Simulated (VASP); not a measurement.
Crystal: MnO.

```xyz
2
Lattice="0.0000 2.2040 2.2040 2.2040 0.0000 2.2040 2.2040 2.2040 0.0000" Properties=species:S:1:pos:R:3 pbc="T T T"
Mn    0.0000    0.0000    0.0000
O     2.2040    2.2040    2.2040
```

Base run:

```yaml
Program: VASP 6.6.1
Functional: PBE
Potentials_or_basis: VASP PAW PBE potentials, release 64 (Mn_pv, O)
Cutoff: 520 eV
k_mesh: 8 × 8 × 8
Occupations: fermi-dirac, width 0.1 eV
Spin: no spin polarisation
```

Its results: pressure -30.8 GPa.

Question: The run is repeated on the same cell with these changes: k mesh from 8 × 8 × 8 to 4 × 4 × 4. What comes out?

Answer: Pressure -31.3 GPa.

Caveats: some runs use coarse meshes; an odd number of electrons without spin polarisation forces a metal; a magnetic or distorted state may lie lower; the run has no spin polarisation.

Run times: of two timed runs behind this (PBE single point; inputs of 2 atoms), the shorter took 5.7 s of wall time and the longer 12 s, on one MPI rank of AMD EPYC 7R13 (Zen 3). Launch command: `mpirun -np 1 vasp_std > vasp.out`. The hosts were shared with other jobs.
